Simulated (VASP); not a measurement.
# Li3Au (Pm-3m) in VASP: a series of runs

The runs below take Li3Au through single point, with LDA.

All numbers are computed with VASP 6.6.1; they aren't measurements. Logs are shortened: lines on timing, memory, paths and dates and some standing lists are left out, and cuts for length are marked.

## 1. The cell of the first run

It takes space group Pm-3m (No. 221, cubic). Conventional cell: a = 4.167 Å, b = 4.167 Å, c = 4.167 Å, α = 90.00°, β = 90.00°, γ = 90.00°. Au (site symmetry m-3m) has 6 Li at 2.08 Å within 2.8 Å. Within 2.8 Å of Li (site symmetry 4/mmm) lie 2 Au at 2.08 Å.

## 2. Single point, LDA

The input, INCAR:

```
ALGO = Normal ; EDIFF = 1E-6
ENCUT = 750 ; GGA_COMPAT = False
ISIF = 2 ; ISMEAR = -1
LASPH = True ; LCHARG = False
LREAL = False ; LWAVE = False
NBANDS = 18 ; NELM = 120
PREC = Accurate ; SIGMA = 0.05
```

The input, KPOINTS:

```
k-points
0
Gamma
  4 4 4
```

The input, POSCAR:

```
Li3Au
1.0
    4.1667550183      0.0000000000      0.0000000000
    0.0000000000      4.1667550183      0.0000000000
    0.0000000000      0.0000000000      4.1667550183
Au Li
1 3
Direct
    0.0000000000      0.0000000000      0.0000000000
    0.5000000000      0.0000000000      0.0000000000
    0.0000000000      0.0000000000      0.5000000000
    0.0000000000      0.5000000000      0.0000000000
```

Potentials or basis: VASP PAW LDA potentials, release 64 (Au, Li_sv).

Run with:

```sh
$ cat potpaw_LDA.64/Au/POTCAR potpaw_LDA.64/Li_sv/POTCAR > POTCAR
$ mpirun -np 1 vasp_std > vasp.out
```

OUTCAR:

```text
EDIFF = 1E-6
   ENCUT = 750
   ISIF = 2
   ISMEAR = -1
   LASPH = True
   LREAL = False
   NELM = 120
   PREC = Accurate

 ion  position               nearest neighbor table
   1  0.000  0.000  0.000-   2 2.08   3 2.08   4 2.08   3 2.08   4 2.08   2 2.08
   2  0.500  0.000  0.000-   1 2.08   1 2.08
   3  0.000  0.000  0.500-   1 2.08   1 2.08
   4  0.000  0.500  0.000-   1 2.08   1 2.08

  LATTYP: Found a simple cubic cell.
 ALAT       =     4.1667550183

  Lattice vectors:

 A1 = (   4.1667550183,   0.0000000000,   0.0000000000)
 A2 = (   0.0000000000,   4.1667550183,   0.0000000000)
 A3 = (   0.0000000000,   0.0000000000,   4.1667550183)

Analysis of symmetry for initial positions (statically):
=====================================================================
 Subroutine PRICEL returns:
 Original cell was already a primitive cell.

 Routine SETGRP: Setting up the symmetry group for a
 simple cubic supercell.

 Subroutine GETGRP returns: Found 48 space group operations
 (whereof 48 operations were pure point group operations)
 out of a pool of 48 trial point group operations.

The static configuration has the point symmetry O_h .

Analysis of symmetry for dynamics (positions and initial velocities):
=====================================================================
 Subroutine PRICEL returns:
 Original cell was already a primitive cell.

 Routine SETGRP: Setting up the symmetry group for a
 simple cubic supercell.

 Subroutine GETGRP returns: Found 48 space group operations
 (whereof 48 operations were pure point group operations)
 out of a pool of 48 trial point group operations.

The dynamic configuration has the point symmetry O_h .

 Subroutine INISYM returns: Found 48 space group operations
 (whereof 48 operations are pure point group operations),
 and found     1 'primitive' translations

----------------------------------------------------------------------------------------

                                     Primitive cell

  volume of cell :      72.3426

  direct lattice vectors                    reciprocal lattice vectors
     4.166755018  0.000000000  0.000000000     0.239994911  0.000000000  0.000000000
     0.000000000  4.166755018  0.000000000     0.000000000  0.239994911  0.000000000
     0.000000000  0.000000000  4.166755018     0.000000000  0.000000000  0.239994911

  length of vectors
     4.166755018  4.166755018  4.166755018     0.239994911  0.239994911  0.239994911

  position of ions in fractional coordinates (direct lattice)
     0.000000000  0.000000000  0.000000000
     0.500000000  0.000000000  0.000000000
     0.000000000  0.000000000  0.500000000
     0.000000000  0.500000000  0.000000000

  ion indices of the primitive-cell ions
   primitive index   ion index
                 1           1
                 2           2
                 3           3
                 4           4

----------------------------------------------------------------------------------------

 KPOINTS: k-points

Automatic generation of k-mesh.
 Grid dimensions read from file:
 generate k-points for:    4    4    4

 Generating k-lattice:

  Cartesian coordinates                     Fractional coordinates (reciprocal lattice)
     0.059998728  0.000000000  0.000000000     0.250000000  0.000000000  0.000000000
     0.000000000  0.059998728  0.000000000     0.000000000  0.250000000  0.000000000
     0.000000000  0.000000000  0.059998728     0.000000000  0.000000000  0.250000000

  Length of vectors
     0.059998728  0.059998728  0.059998728

  Shift w.r.t. Gamma in fractional coordinates (k-lattice)
     0.000000000  0.000000000  0.000000000

 Subroutine IBZKPT returns following result:
 ===========================================

 Found     10 irreducible k-points:

 Following reciprocal coordinates:
            Coordinates               Weight
  0.000000  0.000000  0.000000      1.000000
  0.250000  0.000000  0.000000      6.000000
  0.500000  0.000000  0.000000      3.000000
  0.250000  0.250000  0.000000     12.000000
  0.500000  0.250000  0.000000     12.000000
  0.500000  0.500000  0.000000      3.000000
  0.250000  0.250000  0.250000      8.000000
  0.500000  0.250000  0.250000     12.000000
  0.500000  0.500000  0.250000      6.000000
  0.500000  0.500000  0.500000      1.000000
   k-points           NKPTS =     10   k-points in BZ     NKDIM =     10   number of bands    NBANDS=     18
   number of dos      NEDOS =    301   number of ions     NIONS =      4
   total plane-waves  NPLWV =  64000
   dimension x,y,z NGX =    40 NGY =   40 NGZ =   40
   dimension x,y,z NGXF=    80 NGYF=   80 NGZF=   80
   ions per type =               1   3
   NGX,Y,Z   is equivalent  to a cutoff of  15.96, 15.96, 15.96 a.u.
   NGXF,Y,Z  is equivalent  to a cutoff of  31.92, 31.92, 31.92 a.u.
 SYSTEM =  unknown system
   PREC   = accura    normal or accurate (medium, high low for compatibility)
   ISTART =      0    job   : 0-new  1-cont  2-samecut
   ICHARG =      2    charge: 1-file 2-atom 10-const
   ISPIN  =      1    spin polarized calculation?
   LNONCOLLINEAR =      F non collinear calculations
   LSORBIT =      F    spin-orbit coupling
   LASPH  =      T    aspherical Exc in radial PAW
   ENCUT  =  750.0 eV  55.12 Ry    7.42 a.u.   9.30  9.30  9.30*2*pi/ulx,y,z
   NELM   =    120;   NELMIN=  2; NELMDL= -5     # of ELM steps
   EDIFF  = 0.1E-05   stopping-criterion for ELM
   LREAL  =      F    real-space projection
   EDIFFG = 0.1E-04   stopping-criterion for IOM
   NSW    =      0    number of steps for IOM
   IBRION =     -1    ionic relax: 0-MD 1-quasi-New 2-CG
   NFREE  =      0    steps in history (QN), initial steepest desc. (CG)
   ISIF   =      2    stress and relaxation
   ISYM   =      2    0-nonsym 1-usesym 2-fastsym
   POTIM  = 0.5000    time-step for ionic-motion
   TEBEG  =    0.0;   TEEND  =   0.0 temperature during run
   PSTRESS=    0.0 pullay stress
   NELECT =      20.0000    total number of electrons
   NUPDOWN=      -1.0000    fix difference up-down
   EMIN   =  10.00;   EMAX   =-10.00  energy-range for DOS
   EFERMI =   0.00;   METHOD = LEGACY
   ISMEAR =    -1;   SIGMA  =   0.05  broadening in eV -4-tet -1-fermi 0-gaus
   EFERMI_NEDOS =   21; number of points for ismear=-14 and -15
   IALGO  =     38    algorithm
   IMIX   =      4    mixing-type and parameters
     AMIX     =   0.40;   BMIX     =  1.00
     AMIX_MAG =   1.60;   BMIX_MAG =  1.00
  volume/ion in A,a.u.               =      18.09       122.05
  Fermi-wavevector in a.u.,A,eV,Ry     =   1.066482  2.015359 15.475047  1.137384
  Thomas-Fermi vector in A             =   2.202068
   LORBIT       =      0    0 simple, 1 ext, 2 COOP (PROOUT), +10 PAW based schemes
   GGA     = CA    functional components
   LHFCALC =     F    Hartree Fock is set to
   AEXX    =    0.0000 exact exchange contribution
   IVDW    =     0    specifies the selected vdW correction
   LEPSILON=     F    determine dielectric tensor
   LRPA    =     F    only Hartree local field effects (RPA)
 non-spin polarized calculation
  energy-cutoff  :      750.00
  volume of cell :       72.34
 maximum number of plane-waves:      3415
 NGX is ok and might be reduce to    40

 number of electron      20.0000000 magnetization

 Free energy of the ion-electron system (eV)
  ---------------------------------------------------
  ext. energy  EPLUGINS =         0.00000000
  ---------------------------------------------------
  free energy    TOTEN  =        -8.45510973 eV

  energy without entropy =       -8.44193009  energy(sigma->0) =       -8.44851991

 E-fermi :   2.8182     XC(G=0):  -8.4094

 val. band max:        2.3259379759   @ k =   0.5000   0.5000   0.0000
 cond. band min:       2.8357465490   @ k =   0.2500   0.2500   0.0000
 fundamental gap:      0.5098085731
 Fermi energy:         2.8182067204

 k-point     1 :       0.0000    0.0000    0.0000
  band No.  band energies     occupation
      1     -42.9255      2.00000
      2     -42.8947      2.00000
      3     -42.8947      2.00000
      4      -3.0373      2.00000
      5      -3.0373      2.00000
      6      -2.9499      2.00000
[... 10 lines left out ...]
     17      10.8887      0.00000
     18      10.8887      0.00000

 k-point     2 :       0.2500    0.0000    0.0000
  band No.  band energies     occupation
      1     -42.9197      2.00000
      2     -42.8946      2.00000
      3     -42.8921      2.00000
      4      -3.2622      2.00000
      5      -3.0670      2.00000
      6      -3.0670      2.00000
[... 10 lines left out ...]
     17      10.7156      0.00000
     18      11.9073      0.00000

 k-point     3 :       0.5000    0.0000    0.0000
  band No.  band energies     occupation
      1     -42.9151      2.00000
      2     -42.8946      2.00000
      3     -42.8885      2.00000
      4      -3.4834      2.00000
      5      -3.1764      2.00000
      6      -3.1764      2.00000
[... 10 lines left out ...]
     17      11.0923      0.00000
     18      12.1932      0.00000

 k-point     4 :       0.2500    0.2500    0.0000
  band No.  band energies     occupation
      1     -42.9137      2.00000
      2     -42.8929      2.00000
      3     -42.8915      2.00000
      4      -3.3363      2.00000
      5      -3.2407      2.00000
      6      -3.1414      2.00000
[... 81 lines left out ...]
      4      -3.5314      2.00000
      5      -3.3742      2.00000
      6      -3.3361      2.00000
[... 10 lines left out ...]
     17      12.5510      0.00000
     18      13.1809      0.00000

 k-point     9 :       0.5000    0.5000    0.2500
  band No.  band energies     occupation
      1     -42.8965      2.00000
      2     -42.8883      2.00000
      3     -42.8883      2.00000
      4      -3.6080      2.00000
      5      -3.5224      2.00000
      6      -3.4283      2.00000
[... 10 lines left out ...]
     17      13.7731      0.00000
     18      13.7731      0.00000

 k-point    10 :       0.5000    0.5000    0.5000
  band No.  band energies     occupation
      1     -42.8882      2.00000
      2     -42.8882      2.00000
      3     -42.8882      2.00000
      4      -3.6030      2.00000
      5      -3.6030      2.00000
      6      -3.4924      2.00000
[... 10 lines left out ...]
     17      15.8016      0.00000
     18      15.8016      0.00000

------------------------ aborting loop because EDIFF is reached ----------------------------------------

  FORCE on cell =-STRESS in cart. coord.  units (eV):
  Direction    XX          YY          ZZ          XY          YZ          ZX
  --------------------------------------------------------------------------------------
  -------------------------------------------------------------------------------------
  Total        9.0957160      9.0957160      9.0957160     -0.0000000     -0.0000000     -0.0000000
  in kB      201.4436454    201.4436454    201.4436454     -0.0000000     -0.0000000     -0.0000000
  external PRESSURE =     201.4436454 kB  Pullay stress =       0.0000000 kB

 VOLUME and BASIS-vectors are now :
 -----------------------------------------------------------------------------
  energy-cutoff  :      750.00
  volume of cell :       72.34
      direct lattice vectors                 reciprocal lattice vectors
     4.166755018  0.000000000  0.000000000     0.239994911  0.000000000  0.000000000
     0.000000000  4.166755018  0.000000000     0.000000000  0.239994911  0.000000000
     0.000000000  0.000000000  4.166755018     0.000000000  0.000000000  0.239994911

 POSITION                                       TOTAL-FORCE (eV/Angst)
 -----------------------------------------------------------------------------------
      0.00000      0.00000      0.00000         0.000000      0.000000      0.000000
      2.08338      0.00000      0.00000         0.000000      0.000000      0.000000
      0.00000      0.00000      2.08338         0.000000      0.000000      0.000000
      0.00000      2.08338      0.00000         0.000000      0.000000      0.000000
 -----------------------------------------------------------------------------------
    total drift:                                0.000000      0.000000     -0.000000

  FREE ENERGIE OF THE ION-ELECTRON SYSTEM (eV)
  ---------------------------------------------------
  free  energy   TOTEN  =        -8.4551097309 eV

  energy  without entropy=       -8.4419300879  energy(sigma->0) =       -8.44851991
```

Run time: 16 s. Hardware: 1 thread of Intel Xeon (Emerald Rapids), shared host; peak memory 0.2 GiB.

What came out:

- Free energy: -8.4551 eV
- Pressure: 20.1 GPa
- Band gap on the k mesh: zero (bands 10 and 11 overlap by 2.41 eV)

Levels at points of the mesh, in eV from the Fermi level:
```csv
k point,band 7,band 8,band 9,band 10,band 11,band 12,band 13,band 14
"(0.00, 0.00, 0.00)",-5.77,-5.77,-5.75,0.66,0.66,0.66,3.59,6.58
"(0.50, 0.00, 0.00)",-5.83,-5.75,-5.12,-2.23,1.76,1.76,4.87,5.52
"(0.50, 0.50, 0.00)",-5.97,-5.97,-4.85,-0.49,-0.49,1.39,3.01,7.39
"(0.50, 0.50, 0.50)",-6.31,-6.31,-4.95,1.91,1.91,1.91,2.55,2.55
```

Caveat: the k points lie up to 0.38 Å⁻¹ apart, too coarse for converged energies and pressures of a metal; spin-orbit coupling is left out, which moves the levels of the heavy elements.

## 3. Single point, LDA

This run uses another cell than the first one, of 16.28 Å³/atom.

The input, INCAR:

```
PREC = Accurate ; ENCUT = 750
EDIFF = 1E-6 ; ISMEAR = -1
SIGMA = 0.05 ; LREAL = False
LASPH = True ; NELM = 120
ALGO = Normal ; ISIF = 2
LWAVE = False ; LCHARG = True
LELF = True ; LVHAR = True
NBANDS = 18 ; GGA_COMPAT = False
```

The input, KPOINTS:

```
Automatic mesh
0
Gamma
  4 4 4
```

The input, POSCAR:

```
Li3Au
1.0
    4.0230305616      0.0000000000      0.0000000000
    0.0000000000      4.0230305616      0.0000000000
    0.0000000000      0.0000000000      4.0230305616
Au Li
1 3
Direct
    0.0000000000      0.0000000000      0.0000000000
    0.5000000000      0.0000000000      0.0000000000
    0.0000000000      0.0000000000      0.5000000000
    0.0000000000      0.5000000000      0.0000000000
```

Potentials or basis: VASP PAW LDA potentials, release 64 (Au, Li_sv).

Run with:

```sh
$ cat potpaw_LDA.64/Au/POTCAR potpaw_LDA.64/Li_sv/POTCAR > POTCAR
$ mpirun -np 1 vasp_std > vasp.out
```

OUTCAR:

```text
PREC = Accurate
   ENCUT = 750
   EDIFF = 1E-6
   ISMEAR = -1
   LREAL = False
   LASPH = True
   NELM = 120
   ISIF = 2

 ion  position               nearest neighbor table
   1  0.000  0.000  0.000-   2 2.01   3 2.01   4 2.01   3 2.01   4 2.01   2 2.01
   2  0.500  0.000  0.000-   1 2.01   1 2.01
   3  0.000  0.000  0.500-   1 2.01   1 2.01
   4  0.000  0.500  0.000-   1 2.01   1 2.01

  LATTYP: Found a simple cubic cell.
 ALAT       =     4.0230305616

  Lattice vectors:

 A1 = (   4.0230305616,   0.0000000000,   0.0000000000)
 A2 = (   0.0000000000,   4.0230305616,   0.0000000000)
 A3 = (   0.0000000000,   0.0000000000,   4.0230305616)

Analysis of symmetry for initial positions (statically):
=====================================================================
 Subroutine PRICEL returns:
 Original cell was already a primitive cell.

 Routine SETGRP: Setting up the symmetry group for a
 simple cubic supercell.

 Subroutine GETGRP returns: Found 48 space group operations
 (whereof 48 operations were pure point group operations)
 out of a pool of 48 trial point group operations.

[... 150 lines left out ...]

 E-fermi :   3.4732     XC(G=0):  -8.8028

 val. band max:        2.9500086448   @ k =   0.5000   0.5000   0.0000
 cond. band min:       3.4901731057   @ k =   0.2500   0.2500   0.0000
 fundamental gap:      0.5401644608
 Fermi energy:         3.4731865170

 k-point     1 :       0.0000    0.0000    0.0000
  band No.  band energies     occupation
      1     -42.3687      2.00000
      2     -42.3258      2.00000
      3     -42.3258      2.00000
      4      -2.5766      2.00000
      5      -2.5766      2.00000
      6      -2.5766      2.00000
[... 187 lines left out ...]
      5      -3.3051      2.00000
      6      -3.2460      2.00000
[... 10 lines left out ...]
     17      17.2308      0.00000
     18      17.2308      0.00000

------------------------ aborting loop because EDIFF is reached ----------------------------------------

  FORCE on cell =-STRESS in cart. coord.  units (eV):
  Direction    XX          YY          ZZ          XY          YZ          ZX
  --------------------------------------------------------------------------------------
  -------------------------------------------------------------------------------------
  Total       12.3164752     12.3164752     12.3164752      0.0000000      0.0000000     -0.0000000
  in kB      303.0658660    303.0658660    303.0658660      0.0000000      0.0000000     -0.0000000
  external PRESSURE =     303.0658660 kB  Pullay stress =       0.0000000 kB

 VOLUME and BASIS-vectors are now :
 -----------------------------------------------------------------------------
  energy-cutoff  :      750.00
  volume of cell :       65.11
      direct lattice vectors                 reciprocal lattice vectors
     4.023030562  0.000000000  0.000000000     0.248568830  0.000000000  0.000000000
     0.000000000  4.023030562  0.000000000     0.000000000  0.248568830  0.000000000
     0.000000000  0.000000000  4.023030562     0.000000000  0.000000000  0.248568830

 POSITION                                       TOTAL-FORCE (eV/Angst)
 -----------------------------------------------------------------------------------
      0.00000      0.00000      0.00000         0.000000      0.000000      0.000000
      2.01152      0.00000      0.00000         0.000000      0.000000      0.000000
      0.00000      0.00000      2.01152         0.000000      0.000000      0.000000
      0.00000      2.01152      0.00000         0.000000      0.000000      0.000000
 -----------------------------------------------------------------------------------
    total drift:                                0.000000      0.000000     -0.000000

  FREE ENERGIE OF THE ION-ELECTRON SYSTEM (eV)
  ---------------------------------------------------
  free  energy   TOTEN  =        -7.3241555891 eV

  energy  without entropy=       -7.3112922993  energy(sigma->0) =       -7.31772394
```

OSZICAR:

```text
N       E                     dE             d eps       ncg     rms          rms(c)
DAV:   1     0.138607255436E+03    0.13861E+03   -0.11538E+04   360   0.146E+03
DAV:   2     0.787073718995E+01   -0.13074E+03   -0.12372E+03   388   0.311E+02
DAV:   3    -0.703798357318E+01   -0.14909E+02   -0.14721E+02   700   0.594E+01
DAV:   4    -0.756689422851E+01   -0.52891E+00   -0.52856E+00   448   0.161E+01
DAV:   5    -0.758472061065E+01   -0.17826E-01   -0.17825E-01   568   0.219E+00    0.428E+00
DAV:   6    -0.739981252312E+01    0.18491E+00   -0.24894E-01   414   0.351E+00    0.190E+00
DAV:   7    -0.733305008638E+01    0.66762E-01   -0.59861E-02   400   0.151E+00    0.626E-01
DAV:   8    -0.732411821103E+01    0.89319E-02   -0.15007E-02   436   0.579E-01    0.174E-01
DAV:   9    -0.732415405767E+01   -0.35847E-04   -0.46075E-04   444   0.108E-01    0.293E-02
DAV:  10    -0.732415530718E+01   -0.12495E-05   -0.20394E-05   566   0.218E-02    0.124E-02
DAV:  11    -0.732415558907E+01   -0.28189E-06   -0.10710E-06   330   0.690E-03
   1 F= -.73241556E+01 E0= -.73177239E+01  d E =-.128633E-01
```

stdout:

```text
POSCAR found type information on POSCAR AuLi
 POSCAR found :  2 types and       4 ions
 scaLAPACK will be used
 LDA part: xc-table for (Slater(with rela. corr.)+CA(PZ))
 , standard interpolation
 POSCAR, INCAR and KPOINTS ok, starting setup
 FFT: planning ... GRIDC
 FFT: planning ... GRID_SOFT
 FFT: planning ... GRID
 WAVECAR not read
 entering main loop
```

It took 14 s on 1 thread of Intel Xeon 8481C, shared host; peak memory 0.18 GiB.

What came out:

| Quantity | Value |
| --- | --- |
| Free energy | -7.3242 eV |
| Pressure | 30.3 GPa |
| Band gap on the k mesh | zero (bands 10 and 11 overlap by 2.79 eV) |

Levels at points of the mesh, in eV from the Fermi level:
```tsv
k point	band 7	band 8	band 9	band 10	band 11	band 12	band 13	band 14
(0.00, 0.00, 0.00)	-6.03	-6.03	-5.90	0.69	0.69	0.69	4.04	6.99
(0.50, 0.00, 0.00)	-6.03	-6.00	-5.15	-2.45	1.93	1.93	4.97	6.00
(0.50, 0.50, 0.00)	-6.30	-6.30	-4.86	-0.52	-0.52	1.45	3.37	7.91
(0.50, 0.50, 0.50)	-6.72	-6.72	-5.04	2.27	2.27	2.27	2.72	2.72
```

Caveat: the k points lie up to 0.39 Å⁻¹ apart, too coarse for converged energies and pressures of a metal; spin-orbit coupling is left out, which moves the levels of the heavy elements.

(Continued in part 2 of 2.)

The gap in the log of VASP goes by the Fermi energy; the results here count the filled bands.